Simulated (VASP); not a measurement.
**BaBi: relaxation of cell and atoms with PBE**

Crystal: BaBi.

```
Ba Bi
1.0
     2.94923    1.70274    2.74306
    -2.94923    1.70274    2.74306
     0.00000   -3.40548    2.74306
Ba Bi
1 1
Cartesian
  0.0000 0.0000 0.0000
  0.0000 0.0000 4.1146
```

```
Program                : VASP 6.6.1
Task                   : relaxation of cell and atoms
Functional             : PBE
Potentials or basis    : VASP PAW PBE potentials, release 64 (Ba_sv, Bi_d)
Cutoff                 : 600 eV
k mesh                 : 12 × 12 × 12
Occupations            : gaussian, width 0.1 eV
Spin                   : no spin polarisation
Dipole correction      : no
Further INCAR settings : ALGO = Fast; EDIFF = 1e-06; IBRION = 2; EDIFFG = -0.01; NSW = 100; ISIF = 3
```

```yaml
Relaxed_volume: 41.01 Å³/atom
Relaxed_cell: a = 4.346 Å, b = 4.346 Å, c = 4.346 Å, α = 88.40°, β = 88.40°, γ = 88.40°
Space_group_after_relaxing_to_0.1_Å: R-3m (No. 166)
Energy_gained_by_relaxing: 3.6 meV/atom
Ionic_steps: 8
Pressure_after_relaxing: 0.0 GPa
Band_gap_on_the_k_mesh: zero (an odd number of electrons rules out a gap without spin polarisation)
```

Step by step:
```
step  energy change (eV)  largest force (eV/Å)  pressure (GPa)  volume (Å³)
   1              0.0000                0.0000            0.15        82.65
   2             -0.0013                0.0000           -0.03        83.10
   3             -0.0020                0.0000           -0.25        83.63
   4             -0.0030                0.0000           -0.21        83.40
   5             -0.0055                0.0000           -0.07        82.71
   6             -0.0065                0.0000            0.28        81.26
   7             -0.0067                0.0000            0.18        81.61
   8             -0.0073                0.0000            0.00        82.01
```

Final structure:
```cif
data_structure
_symmetry_space_group_name_H-M 'P 1'
_symmetry_Int_Tables_number 1
_cell_length_a 4.3464
_cell_length_b 4.3464
_cell_length_c 4.3464
_cell_angle_alpha 88.400
_cell_angle_beta 88.400
_cell_angle_gamma 88.400
_cell_volume 82.01
loop_
_atom_site_label
_atom_site_type_symbol
_atom_site_fract_x
_atom_site_fract_y
_atom_site_fract_z
_atom_site_occupancy
Ba1 Ba 0.00000 0.00000 0.00000 1
Bi1 Bi 0.50000 0.50000 0.50000 1
```

Levels at points of the mesh, in eV from the Fermi level:
| k point | band 9 | band 10 | band 11 | band 12 | band 13 | band 14 | band 15 | band 16 |
| --- | --- | --- | --- | --- | --- | --- | --- | --- |
| (0.00, 0.00, 0.00) | -13.23 | -10.39 | 0.60 | 0.60 | 0.62 | 0.72 | 0.72 | 1.94 |
| (0.50, 0.00, 0.00) | -13.18 | -9.67 | -3.04 | -0.21 | 0.01 | 1.38 | 4.51 | 4.55 |
| (0.50, 0.50, 0.00) | -13.16 | -9.81 | -1.55 | -1.42 | 0.85 | 1.20 | 2.36 | 2.88 |
| (0.50, 0.50, 0.50) | -13.45 | -9.43 | -2.44 | -2.38 | -2.38 | 4.25 | 4.65 | 4.65 |

It took 41 min on 1 thread of Intel Xeon 8259CL, with other jobs on the host, peak memory 0.49 GiB.

Caveat: spin-orbit coupling is left out, which moves the levels of the heavy elements.
